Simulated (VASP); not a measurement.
W: single point with LDA

Crystal: W.

```xyz
1
Lattice="-1.6203 1.5838 1.5838 1.5838 -1.6203 1.5838 1.5838 1.5838 -1.6203" Properties=species:S:1:pos:R:3 pbc="T T T"
W     0.0000    0.0000    0.0000
```

```
Program                : VASP 6.6.1
Task                   : single point
Functional             : LDA
Potentials or basis    : VASP PAW LDA potentials, release 64 (W_sv)
Cutoff                 : 520 eV
k mesh                 : 20 × 20 × 20
Occupations            : gaussian, width 0.15 eV
Spin                   : no spin polarisation
Dipole correction      : no
Further INCAR settings : ALGO = Fast; EDIFF = 1e-07; NBANDS = 13
```

```yaml
Pressure: -7.5 GPa
Band_gap_on_the_k_mesh: zero (bands 7 and 8 overlap by 6.03 eV)
```

Stress tensor (GPa, compression positive):
```
-7.52  3.51  3.51
 3.51 -7.52  3.51
 3.51  3.51 -7.52
```

Levels at points of the mesh, in eV from the Fermi level:
```
           k point  band 5  band 6  band 7  band 8  band 9  band 10
(0.00, 0.00, 0.00)   -9.58   -1.71   -1.13   -1.13    2.18     2.18
(0.50, 0.00, 0.00)   -6.27   -3.56    0.98    1.89    2.79     6.18
(0.50, 0.50, 0.00)   -6.31   -3.70    0.59    2.22    3.19     5.91
(0.50, 0.50, 0.50)   -5.88   -5.88    4.82    4.82    5.58     8.16
```

It took 120 s on 1 thread of AMD EPYC 9R45 96-Core Processor (Zen 5), on a shared host, peak memory 0.23 GiB.

Caveat: the cell stands under tension; spin-orbit coupling is left out, which moves the levels of the heavy elements.
